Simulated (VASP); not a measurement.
## ZnB6: relaxation of cell and atoms with PBE

The system is ZnB6.

```
CELL_PARAMETERS angstrom
4.13064 0.00000 0.00000
0.00000 4.13064 0.00000
0.00000 0.00000 4.13064
ATOMIC_POSITIONS crystal
Zn 0.00000 0.00000 0.00000
B 0.19887 0.50000 0.50000
B 0.50000 0.50000 0.80113
B 0.50000 0.50000 0.19887
B 0.50000 0.19887 0.50000
B 0.50000 0.80113 0.50000
B 0.80113 0.50000 0.50000
```

The cell was generated, and may not be a known phase.

| Item | Value |
| --- | --- |
| Program | VASP 6.6.1 |
| Task | relaxation of cell and atoms |
| Functional | PBE |
| Potentials or basis | VASP PAW PBE potentials, release 64 (Zn, B) |
| Cutoff | 500 eV |
| k mesh | 10 × 10 × 10 |
| Occupations | gaussian, width 0.1 eV |
| Spin | no spin polarisation |
| Dipole correction | no |
| Further INCAR settings | ALGO = Normal; EDIFF = 1e-07; IBRION = 2; EDIFFG = -0.01; NSW = 100; ISIF = 3 |

```
Relaxed volume                        : 10.09 Å³/atom
Relaxed cell                          : a = 4.134 Å, b = 4.134 Å, c = 4.134 Å, α = 90.00°, β = 90.00°, γ = 90.00°
Space group after relaxing (to 0.1 Å) : Pm-3m (No. 221)
Energy gained by relaxing             : 0.0 meV/atom
Ionic steps                           : 2
Pressure after relaxing               : -0.1 GPa
Largest force after relaxing          : 0.009 eV/Å
Band gap on the k mesh                : zero (bands 15 and 16 overlap by 1.39 eV)
```

Forces on the atoms (eV/Å):
```
Zn   0.000  0.000  0.000
B   -0.009  0.000  0.000
B    0.000  0.000  0.009
B    0.000  0.000 -0.009
B    0.000 -0.009  0.000
B    0.000  0.009  0.000
B    0.009  0.000  0.000
```

Final structure:
```
CELL_PARAMETERS angstrom
4.13377 0.00000 0.00000
0.00000 4.13377 0.00000
0.00000 0.00000 4.13377
ATOMIC_POSITIONS crystal
Zn 0.00000 0.00000 0.00000
B 0.19895 0.50000 0.50000
B 0.50000 0.50000 0.80105
B 0.50000 0.50000 0.19895
B 0.50000 0.19895 0.50000
B 0.50000 0.80105 0.50000
B 0.80105 0.50000 0.50000
```

Levels at points of the mesh, in eV from the Fermi level:
```tsv
k point	band 11	band 12	band 13	band 14	band 15	band 16	band 17	band 18	band 19
(0.00, 0.00, 0.00)	-4.65	-4.65	0.45	0.46	0.46	0.46	3.31	3.31	3.31
(0.50, 0.00, 0.00)	-4.57	-2.26	-2.26	-1.55	-0.50	0.54	1.91	5.11	5.11
(0.50, 0.50, 0.00)	-4.91	-1.73	-1.73	-1.22	-1.22	1.45	2.57	2.57	4.79
(0.50, 0.50, 0.50)	-4.49	-4.49	-1.76	-0.82	-0.82	-0.82	6.53	7.10	7.10
```

Run time: 2.1 min on 1 thread of Intel(R) Xeon(R) Processor (Emerald Rapids) (shared host), peak memory 0.21 GiB.
